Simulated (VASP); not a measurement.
Input of a VASP 6.6.1 run:

INCAR

```
SYSTEM = TiN
PREC = Accurate
ENCUT = 600
EDIFF = 1E-7
ISMEAR = 1
SIGMA = 0.1
LREAL = .FALSE.
LASPH = .TRUE.
NELM = 120
ALGO = Normal
ISIF = 3
LWAVE = .FALSE.
LCHARG = .FALSE.
GGA = PE
IBRION = 2
NSW = 80
EDIFFG = -0.005
GGA_COMPAT = .FALSE.
NELMIN = 4
```

File KPOINTS:

```
Automatic mesh
0
G
  16 16 16
  0 0 0
```

Contents of POSCAR:

```
TiN
1.0
    0.0000000000      2.1206235000      2.1206235000
    2.1206235000      0.0000000000      2.1206235000
    2.1206235000      2.1206235000      0.0000000000
Ti N
1 1
Direct
    0.0000000000      0.0000000000      0.0000000000
    0.5000000000      0.5000000000      0.5000000000
```

Potentials or basis: VASP PAW PBE potentials, release 64 (Ti_sv, N).

Launch:

```console
$ cat potpaw_PBE.64/Ti_sv/POTCAR potpaw_PBE.64/N/POTCAR > POTCAR
$ mpirun -np 1 vasp_std > vasp.out
```

(1) Predict the space group after relaxing (to 0.1 Å).

(2) Estimate the relaxed volume.

Answers

(1) Fm-3m (No. 225).

(2) 9.59 Å³/atom.

Caveat: an odd number of electrons without spin polarisation forces a metal; a magnetic or distorted state may lie lower.

Cost: the PBE cell relaxation behind this (2 atoms in its input) needed 2.1 min on one MPI rank of Intel Xeon (Emerald Rapids). The host was shared with other jobs.
